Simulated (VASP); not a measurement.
# Sb (P6_3/mmc) in VASP: elastic constants with PBE

Aim: the elastic constants of Sb with PBE.

Program: VASP 6.6.1. These are calculated values, not measurements. Logs are shortened: lines on timing, memory, paths and dates and some standing lists are left out, and cuts for length are marked.

## (1) The cell of the first run

It takes space group P6_3/mmc (No. 194, hexagonal). Conventional cell: a = 3.355 Å, b = 3.355 Å, c = 5.470 Å, α = 90.00°, β = 90.00°, γ = 120.00°. Sb (site symmetry -6m2) has 12 Sb at 3.35 Å within 4.4 Å.

This isn't the form of Sb at room conditions, which is rhombohedral.

## (2) Elastic constants, PBE

INCAR reads:

```
  PREC = Accurate
  ENCUT = 500
  EDIFF = 1E-8
  ISMEAR = -1
  SIGMA = 0.05
  LREAL = False
  LASPH = True
  NELM = 120
  ALGO = Normal
  ISIF = 3
  LWAVE = False
  LCHARG = False
  GGA = PE
  NBANDS = 22
  IBRION = 6
  NFREE = 2
  POTIM = 0.015
  NSW = 1
  GGA_COMPAT = False
```

KPOINTS reads:

```
Automatic mesh
0
Gamma
  7 7 4
```

POSCAR reads:

```
Sb
1.0
    3.3545324186      0.0000000000      0.0000000000
   -1.6772662093      2.9051102923      0.0000000000
    0.0000000000      0.0000000000      5.4701606500
Sb
2
Direct
    0.6666666667      0.3333333333      0.7500000000
    0.3333333333      0.6666666667      0.2500000000
```

Potentials or basis: VASP PAW PBE potentials, release 64 (Sb_d_GW).

The run is started by

```
$ cat potpaw_PBE.64/Sb_d_GW/POTCAR > POTCAR
$ mpirun -np 1 vasp_std > vasp.out
```

OUTCAR:

```text
PREC = Accurate
   ENCUT = 500
   EDIFF = 1E-8
   ISMEAR = -1
   LREAL = False
   LASPH = True
   NELM = 120
   ISIF = 3
   GGA = PE
   IBRION = 6
   NFREE = 2
   POTIM = 0.015
   NSW = 1

 ion  position               nearest neighbor table
   1  0.667  0.333  0.750-   2 3.35   2 3.35   2 3.35   2 3.35   2 3.35   2 3.35
   2  0.333  0.667  0.250-   1 3.35   1 3.35   1 3.35   1 3.35   1 3.35   1 3.35

  LATTYP: Found a hexagonal cell.
 ALAT       =     3.3545324186
 C/A-ratio  =     1.6306775334

  Lattice vectors:

 A1 = (   3.3545324186,   0.0000000000,   0.0000000000)
 A2 = (  -1.6772662093,   2.9051102923,   0.0000000000)
 A3 = (   0.0000000000,   0.0000000000,   5.4701606500)

Analysis of symmetry for initial positions (statically):
=====================================================================
 Subroutine PRICEL returns:
 Original cell was already a primitive cell.

 Routine SETGRP: Setting up the symmetry group for a
 hexagonal supercell.

 Subroutine GETGRP returns: Found 24 space group operations
 (whereof 12 operations were pure point group operations)
 out of a pool of 24 trial point group operations.

The static configuration has the point symmetry D_3d.
 The point group associated with its full space group is D_6h.

Analysis of symmetry for dynamics (positions and initial velocities):
=====================================================================
 Subroutine PRICEL returns:
 Original cell was already a primitive cell.

 Routine SETGRP: Setting up the symmetry group for a
 hexagonal supercell.

 Subroutine GETGRP returns: Found 24 space group operations
 (whereof 12 operations were pure point group operations)
 out of a pool of 24 trial point group operations.

The dynamic configuration has the point symmetry D_3d.
 The point group associated with its full space group is D_6h.

 Subroutine INISYM returns: Found 24 space group operations
 (whereof 12 operations are pure point group operations),
 and found     1 'primitive' translations

----------------------------------------------------------------------------------------

                                     Primitive cell

  volume of cell :      53.3083

  direct lattice vectors                    reciprocal lattice vectors
     3.354532419  0.000000000  0.000000000     0.298104139  0.172110505  0.000000000
    -1.677266209  2.905110292  0.000000000     0.000000000  0.344221010  0.000000000
     0.000000000  0.000000000  5.470160650     0.000000000  0.000000000  0.182809987

  length of vectors
     3.354532419  3.354532419  5.470160650     0.344221010  0.344221010  0.182809987

  position of ions in fractional coordinates (direct lattice)
     0.666666667  0.333333333  0.750000000
     0.333333333  0.666666667  0.250000000

  ion indices of the primitive-cell ions
   primitive index   ion index
                 1           1
                 2           2

----------------------------------------------------------------------------------------

 KPOINTS: Automatic mesh

Automatic generation of k-mesh.
 Grid dimensions read from file:
 generate k-points for:    7    7    4

 Generating k-lattice:

  Cartesian coordinates                     Fractional coordinates (reciprocal lattice)
     0.042586306  0.024587215  0.000000000     0.142857143  0.000000000  0.000000000
     0.000000000  0.049174430  0.000000000     0.000000000  0.142857143  0.000000000
     0.000000000  0.000000000  0.045702497     0.000000000  0.000000000  0.250000000

  Length of vectors
     0.049174430  0.049174430  0.045702497

  Shift w.r.t. Gamma in fractional coordinates (k-lattice)
     0.000000000  0.000000000  0.000000000

 Subroutine IBZKPT returns following result:
 ===========================================

 Found     24 irreducible k-points:

 Following reciprocal coordinates:
[... 52 lines left out ...]
   TEBEG  =    0.0;   TEEND  =   0.0 temperature during run
   PSTRESS=    0.0 pullay stress
   NELECT =      30.0000    total number of electrons
   NUPDOWN=      -1.0000    fix difference up-down
   EMIN   =  10.00;   EMAX   =-10.00  energy-range for DOS
   EFERMI =   0.00;   METHOD = LEGACY
   ISMEAR =    -1;   SIGMA  =   0.05  broadening in eV -4-tet -1-fermi 0-gaus
   EFERMI_NEDOS =   21; number of points for ismear=-14 and -15
   IALGO  =     38    algorithm
   IMIX   =      4    mixing-type and parameters
     AMIX     =   0.40;   BMIX     =  1.00
     AMIX_MAG =   1.60;   BMIX_MAG =  1.00
  volume/ion in A,a.u.               =      26.65       179.87
  Fermi-wavevector in a.u.,A,eV,Ry     =   1.351607  2.554166 24.855678  1.826841
  Thomas-Fermi vector in A             =   2.479015
   LORBIT       =      0    0 simple, 1 ext, 2 COOP (PROOUT), +10 PAW based schemes
   GGA     = PE    functional components
   LHFCALC =     F    Hartree Fock is set to
   AEXX    =    0.0000 exact exchange contribution
   IVDW    =     0    specifies the selected vdW correction
   LEPSILON=     F    determine dielectric tensor
   LRPA    =     F    only Hartree local field effects (RPA)
 finite differences with symmetry
 non-spin polarized calculation
  energy-cutoff  :      500.00
  volume of cell :       53.31
 maximum number of plane-waves:      1376
   NGX = 13   NGY = 13   NGZ = 19

--------------------------------------- Ionic step        1  -------------------------------------------

 number of electron      30.0000004 magnetization

 Free energy of the ion-electron system (eV)
  ---------------------------------------------------
  ext. energy  EPLUGINS =         0.00000000
  ---------------------------------------------------
  free energy    TOTEN  =        -7.73902731 eV

  energy without entropy =       -7.72625274  energy(sigma->0) =       -7.73264002

------------------------ aborting loop because EDIFF is reached ----------------------------------------

  FORCE on cell =-STRESS in cart. coord.  units (eV):
  Direction    XX          YY          ZZ          XY          YZ          ZX
  --------------------------------------------------------------------------------------
  -------------------------------------------------------------------------------------
  Total        0.7135615      0.7135615      0.3256695      0.0000000      0.0000000      0.0000000
  in kB       21.4460490     21.4460490      9.7879765      0.0000000      0.0000000      0.0000000
  external PRESSURE =      17.5600248 kB  Pullay stress =       0.0000000 kB
[... 89 lines left out ...]
  FREE ENERGIE OF THE ION-ELECTRON SYSTEM (eV)
  ---------------------------------------------------
  free  energy   TOTEN  =        -7.7236926931 eV

  energy  without entropy=       -7.7109571896  energy(sigma->0) =       -7.71732494

[... ionic steps 4 to 14 ...]

--------------------------------------- Ionic step       15  -------------------------------------------

 number of electron      30.0000004 magnetization

------------------------ aborting loop because EDIFF is reached ----------------------------------------
[... 67 lines left out ...]
--------------------------------------- Ionic step       17  -------------------------------------------

 number of electron      30.0000004 magnetization

 Free energy of the ion-electron system (eV)
  ---------------------------------------------------
  ext. energy  EPLUGINS =         0.00000000
  ---------------------------------------------------
  free energy    TOTEN  =        -7.73886229 eV

  energy without entropy =       -7.72595162  energy(sigma->0) =       -7.73240695

 E-fermi :   6.3499     XC(G=0): -10.6907

 val. band max:        6.2959335845   @ k =   0.1429   0.1429   0.0000
 cond. band min:       6.3676557664   @ k =   0.2857   0.1429   0.0000
 fundamental gap:      0.0717221818
 Fermi energy:         6.3499345474

 k-point     1 :       0.0000    0.0000    0.0000
  band No.  band energies     occupation
      1     -22.8571      2.00000
      2     -22.8478      2.00000
      3     -22.8331      2.00000
      4     -22.8331      2.00000
      5     -22.8296      2.00000
      6     -22.8296      2.00000
[... 589 lines left out ...]
     21      15.1683      0.00000
     22      15.1733      0.00000

 [... further k-points ...]
[... 5 lines left out ...]
  --------------------------------------------------------------------------------------
  -------------------------------------------------------------------------------------
  Total        0.7157621      0.7157621      0.3316017     -0.0000000     -0.0000000     -0.0000000
  in kB       21.5121866     21.5121866      9.9662702     -0.0000000     -0.0000000     -0.0000000
  external PRESSURE =      17.6635478 kB  Pullay stress =       0.0000000 kB
[... 17 lines left out ...]
  FREE ENERGIE OF THE ION-ELECTRON SYSTEM (eV)
  ---------------------------------------------------
  free  energy   TOTEN  =        -7.7388622893 eV

  energy  without entropy=       -7.7259516191  energy(sigma->0) =       -7.73240695

 INTERNAL STRAIN TENSORS FROM STRAINED CELLS
 ============================================

 INTERNAL STRAIN TENSOR FOR ION    1 for displacements in x,y,z  (eV/Angst):
          X           Y           Z          XY          YZ          ZX
  --------------------------------------------------------------------------------
  x    -0.00000     0.00000    -0.00000     0.95110     0.00000     0.00000
  y     0.91518    -0.92172     0.00000    -0.00086    -0.01166    -0.00438
  z     0.00000     0.00000     0.00000     0.00000    -0.03349    -0.00000

 INTERNAL STRAIN TENSORS FROM DISPLACED ATOMS
 ============================================

 INTERNAL STRAIN TENSOR FOR ION    1 for displacements in x,y,z  (eV/Angst):
          X           Y           Z          XY          YZ          ZX
  --------------------------------------------------------------------------------
  x     0.00000     0.00000     0.00000     0.87248     0.00000     0.00000
  y     0.87248    -0.87248     0.00000     0.00000     0.00000     0.00000
  z     0.00000    -0.00000    -0.00000     0.00000     0.00000     0.00000

 INTERNAL STRAIN TENSOR FOR ION    2 for displacements in x,y,z  (eV/Angst):
          X           Y           Z          XY          YZ          ZX
  --------------------------------------------------------------------------------
  x     0.00000     0.00000     0.00000    -0.87248     0.00000     0.00000
  y    -0.87248     0.87248    -0.00000     0.00000     0.00000     0.00000
  z    -0.00000     0.00000     0.00000     0.00000    -0.00000     0.00000

 Eigenvectors and eigenvalues of the dynamical matrix
 ----------------------------------------------------

   1 f  =    2.363438 THz    14.849920 2PiTHz   78.835812 cm-1     9.774391 meV
             X         Y         Z           dx          dy          dz
      1.677266  0.968370  4.102620     0.000000    0.000000   -0.707107
     -0.000000  1.936740  1.367540     0.000000    0.000000    0.707107
[... 11 lines left out ...]
   4 f  =    0.000000 THz     0.000000 2PiTHz    0.000000 cm-1     0.000000 meV
             X         Y         Z           dx          dy          dz
      1.677266  0.968370  4.102620     0.000000   -0.000000    0.707107
     -0.000000  1.936740  1.367540     0.000000    0.000000    0.707107

   5 f/i=    2.459698 THz    15.454737 2PiTHz   82.046688 cm-1    10.172488 meV
             X         Y         Z           dx          dy          dz
      1.677266  0.968370  4.102620     0.000000    0.707107    0.000000
     -0.000000  1.936740  1.367540     0.000000   -0.707107    0.000000

   6 f/i=    2.459698 THz    15.454737 2PiTHz   82.046688 cm-1    10.172488 meV
             X         Y         Z           dx          dy          dz
      1.677266  0.968370  4.102620    -0.707107    0.000000    0.000000
     -0.000000  1.936740  1.367540     0.707107    0.000000    0.000000

--------------------------------------------------------------------------------------------------------

 ELASTIC MODULI CONTR FROM IONIC RELAXATION (kBar)
 Direction    XX          YY          ZZ          XY          YZ          ZX
 --------------------------------------------------------------------------------
 XX          -0.0000      0.0000      0.0000     -0.0000     -0.0000      0.0000
 YY           0.0000     -0.0000     -0.0000      0.0000      0.0000      0.0000
 ZZ           0.0000     -0.0000     -0.0000      0.0000      0.0000      0.0000
 XY          -0.0000      0.0000      0.0000     -0.0000     -0.0000      0.0000
 YZ          -0.0000      0.0000      0.0000     -0.0000     -0.0000      0.0000
 ZX           0.0000      0.0000      0.0000      0.0000      0.0000      0.0000
 --------------------------------------------------------------------------------

 TOTAL ELASTIC MODULI (kBar)
 Direction    XX          YY          ZZ          XY          YZ          ZX
 --------------------------------------------------------------------------------
 XX        1155.6536    406.9257    379.0463     -0.0000     -0.0000      0.0000
 YY         406.9257   1155.6536    379.0463      0.0000     -0.0000     -0.0000
 ZZ         379.0463    379.0463   1205.3679      0.0000     -0.0000      0.0000
 XY          -0.0000      0.0000      0.0000    374.3640     -0.0000     -0.0000
 YZ           0.0000     -0.0000     -0.0000     -0.0000    217.7099      0.0000
 ZX           0.0000     -0.0000      0.0000      0.0000      0.0000    217.7099
 --------------------------------------------------------------------------------
```

Run time: 9.7 min. Hardware: 1 thread of Intel Xeon Platinum 8375C at 2.90GHz (Ice Lake), shared host; peak memory 0.28 GiB.

What came out:

| Item | Value |
| --- | --- |
| Voigt bulk modulus | 67 GPa |
| Highest phonon frequency at Γ | 79 cm⁻¹ |
| Most unstable mode | 82i cm⁻¹ |

Phonon frequencies in cm⁻¹ (negative: imaginary):
```
              q point       frequencies
(0.000, 0.000, 0.000)  -82 -82 0 0 0 79
```

Elastic tensor in Voigt notation (GPa, in the Cartesian axes of the cell as first typed):
```
118  43  39   0   0   0
 43 118  39   0   0   0
 39  39 122   0   0   0
  0   0   0  22   0   0
  0   0   0   0  22   0
  0   0   0   0   0  37
```

Clamped-ion elastic tensor (GPa):
```
118  43  39   0   0   0
 43 118  39   0   0   0
 39  39 122   0   0   0
  0   0   0  22   0   0
  0   0   0   0  22   0
  0   0   0   0   0  37
```

Note on the elastic constants: the pressures along x, y and z are 2.1, 2.1 and 0.98 GPa, from the first "in kB" line of OUTCAR. With IBRION = 6, VASP's tables follow a convention in which the nine constants of the upper-left block (C11, C12, …, C33) lack the cell's pressure, while stability, moduli and sound speeds follow from the slopes of stress against strain, which include it. So each of those nine had the mean of the pressures along its two axes added, and the others, such as C44, are unchanged. For a stress that isn't hydrostatic this is approximate, and the constants may still be off by about 1.2 GPa. That makes C11 118 GPa in place of 116, and the Voigt bulk modulus 67 GPa in place of 65. The table in the OUTCAR excerpt is as VASP printed it.

Caveat: the cell is under stress, which shifts elastic constants; some modes are imaginary; spin-orbit coupling is left out, which moves the levels of the heavy elements.
